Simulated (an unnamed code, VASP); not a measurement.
**Ti8ClO16: VASP beside the unnamed code**

```xyz
25
Lattice="7.5747 0.0000 0.0000 -1.8937 5.1467 0.0000 0.0000 0.0000 23.8679" Properties=species:S:1:pos:R:3 pbc="T T T"
O     0.0000    3.2456    8.0000
O     3.7874    3.2456    8.0000
O     1.8937    1.0207    8.8804
O     5.6811    1.0207    8.8804
O     1.8937    4.6881    9.4658
O     5.6811    4.6881    9.4658
O     0.0000    2.4632   10.3462
O     3.7874    2.4632   10.3462
O    -0.0268    4.6330   11.5705
O     3.7829    4.6372   11.5526
O     1.9010    2.3068   12.3919
O     5.6904    2.3290   12.4416
O     3.7983    0.9138   13.3087
O    -0.0145    0.8715   13.2711
O     0.0816    3.8266   13.8737
O     3.7600    3.8751   13.8893
Ti    0.0000    1.3935    8.7329
Ti    3.7874    1.3935    8.7329
Ti    0.0000    4.3153    9.6133
Ti    3.7874    4.3153    9.6133
Ti    0.0129    2.7717   12.3619
Ti    3.7717    2.7296   12.4186
Ti    1.9428    0.3610   13.2032
Ti    5.6484    0.3700   13.0986
Cl    1.0680    1.2083   15.4001
```

Alike in both runs: task single point; functional PBE; dispersion D3(BJ); k mesh 2 × 3 × 1; occupations gaussian, width 0.05 eV; collinear spin.

|  | VASP | unnamed code |
| --- | --- | --- |
| version | VASP 6.6.1 | unnamed code |
| potentials or method | VASP PAW PBE potentials, release 64 (O, Ti_sv, Cl) | scalar-relativistic, plane waves, PAW |
| plane-wave cutoff (eV) | 520 | 420 |
| valence electrons in the cell | 199 | 199 |

VASP gave:

```
gap on the k mesh at the Fermi level (eV)                     : 0.46
least direct gap on the mesh (eV)                             : 0.47
rms of the force components (eV/Å)                            : 0.965
net moment per atom (μB)                                      : 0.04
size of the moment on the site where the two differ most (μB) : 0.29
```

Question: Which values does the unnamed code return?

Answer: gap on the k mesh at the Fermi level (eV): 0.44; least direct gap on the mesh (eV): 0.45; rms of the force components (eV/Å): 0.972; net moment per atom (μB): 0.04; size of the moment on the site where the two differ most (μB): 0.31.

Site moments also hang on the region over which each program counts them.

The k mesh is coarse, so the values compare programs but aren't converged.

How long it took:

- unnamed code: 35 s of wall time on 8 threads of an Arm Neoverse V2, started by `dft run input.yaml --threads 8 --pin off --max-ram 20480MiB --backend cpu --events-out ev --progress --plain --runs-dir out`.

Each run was timed once on a host shared with other jobs, which can slow it. A run may also have computed things that aren't shown. The unnamed code was a development build. These times show the scale of the cost.
